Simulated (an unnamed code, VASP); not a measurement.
**HfB2: VASP beside the unnamed code**

```
CELL_PARAMETERS angstrom
0.00000 3.84455 3.84455
3.84455 0.00000 3.84455
3.84455 3.84455 0.00000
ATOMIC_POSITIONS crystal
Hf 0.00000 0.00000 0.00000
Hf 0.25000 0.25000 0.25000
B 0.12500 0.12500 0.12500
B 0.12500 0.12500 0.62500
B 0.12500 0.62500 0.12500
B 0.62500 0.12500 0.12500
```

Alike in both runs: task relaxation of cell and atoms; functional PBE; k mesh 4 × 4 × 4; occupations gaussian, width 0.1 eV; no spin polarisation.

|  | VASP | unnamed code |
| --- | --- | --- |
| version | VASP 6.6.1 | unnamed code |
| potentials or method | VASP PAW PBE potentials, release 64 (Hf_pv, B) | scalar-relativistic, plane waves, PAW |
| plane-wave cutoff (eV) | 600 | 420 |
| valence electrons in the cell | 32 | 64 |

|  | VASP | unnamed code | unnamed code less VASP |
| --- | --- | --- | --- |
| gap on the k mesh at the Fermi level, each at its own relaxed structure (eV) | none | none | - |
| relaxed volume (Å³/atom) | 49.50 | 49.71 | +0.214 |
| relaxed length of the cell vector where the two differ most in proportion (Å) | 7.489 | 7.500 | +0.0108 |

A gap of «none» marks a metal or a gap that the smearing closes. VASP's potentials hold 32 valence electrons a cell and the unnamed code's 64, so a difference there can come from the potentials and not from the codes.

Spin-orbit coupling is off throughout. Noted on VASP's run: the volume moved by over 15 %.

Time and hardware:

- unnamed code: 48 s of wall time on 1 thread of an Arm Neoverse V2, started by `dft run input.yaml --threads 1 --pin off --max-ram 2048MiB --backend cpu --events-out ev --progress --plain --runs-dir out`.

Each run was timed once on a shared host, so it is rough. The unnamed code's time covers its whole relaxation, of 13 steps. The unnamed code was a development build. These times show the scale of the cost.
